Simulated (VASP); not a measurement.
Input of a VASP 6.6.1 run:

Contents of POSCAR:

```
WO
1.0
    0.0000000000      2.3667073723      2.3667073723
    2.3667073723      0.0000000000      2.3667073723
    4.7334147446      4.7334147446      0.0000000000
W O
2 2
Direct
    0.0000000000      1.0000000000      1.0000000000
    0.0000000000      1.0000000000      0.5000000000
    0.2500000000      0.2500000000      0.1250000000
    0.2500000000      0.2500000000      0.6250000000
```

Contents of INCAR.step1:

```
PREC = Accurate
ENCUT = 520
ISMEAR = 0
SIGMA = 0.02
LREAL = F
LASPH = T
NELM = 150
ISPIN = 2
MAGMOM = 1 -1 0 0
LMAXMIX = 4
LDAU = T
LDAUTYPE = 2
LDAUL = 2 -1
LDAUU = 6.2 0
LDAUJ = 0 0
NBANDS = 32
GGA = PE
ALGO = Normal
EDIFF = 1E-4
LWAVE = T
LCHARG = F
```

INCAR.step2

```
PREC = Accurate
ENCUT = 520
EDIFF = 1E-6
ISMEAR = 0
SIGMA = 0.02
LREAL = F
LASPH = T
NELM = 150
ALGO = Normal
ISIF = 2
LWAVE = F
LCHARG = F
ISPIN = 2
MAGMOM = 1 -1 0 0
LORBIT = 11
LMAXMIX = 4
LDAU = T
LDAUTYPE = 2
LDAUL = 2 -1
LDAUU = 6.2 0
LDAUJ = 0 0
LDAUPRINT = 1
METAGGA = R2SCAN
LMIXTAU = T
NBANDS = 32
ISTART = 1
```

Contents of KPOINTS:

```
regular mesh
0
Gamma
  10 10 5
```

Potentials or basis: VASP PAW PBE potentials, release 64 (W_sv, O).

The run is started by

```sh
$ cat potpaw_PBE.64/W_sv/POTCAR potpaw_PBE.64/O/POTCAR > POTCAR
$ cp INCAR.step1 INCAR
$ mpirun -np 1 vasp_std > vasp.out
$ cp INCAR.step2 INCAR
$ mpirun -np 1 vasp_std > vasp.out
```

Task: What does it give for the net moment?

Result: 0.00 μB per cell.

Task: Estimate the site moments.

Result: W +1.83, -1.83; O +0.03, -0.03 μB.

Task: Predict the band gap on the k mesh.

Result: 1.23 eV.

Eigenvalues of the final occupation matrices:
```tsv
site	spin	trace	eigenvalues
site 1 d	1	2.48	0.27 0.27 0.29 0.82 0.82
site 1 d	2	0.69	0.04 0.04 0.20 0.20 0.21
site 2 d	1	0.69	0.04 0.04 0.20 0.20 0.21
site 2 d	2	2.48	0.27 0.27 0.29 0.82 0.82
```

Caveat: spin-orbit coupling is left out, which moves the levels of the heavy elements. A k mesh can miss the band edges.

Time and hardware: the r2SCAN+U single point behind this (4 atoms in its input) took 9.3 min of wall time on one MPI rank of Intel Xeon Platinum 8488C (Sapphire Rapids). The host was shared with other jobs, which can slow a run.
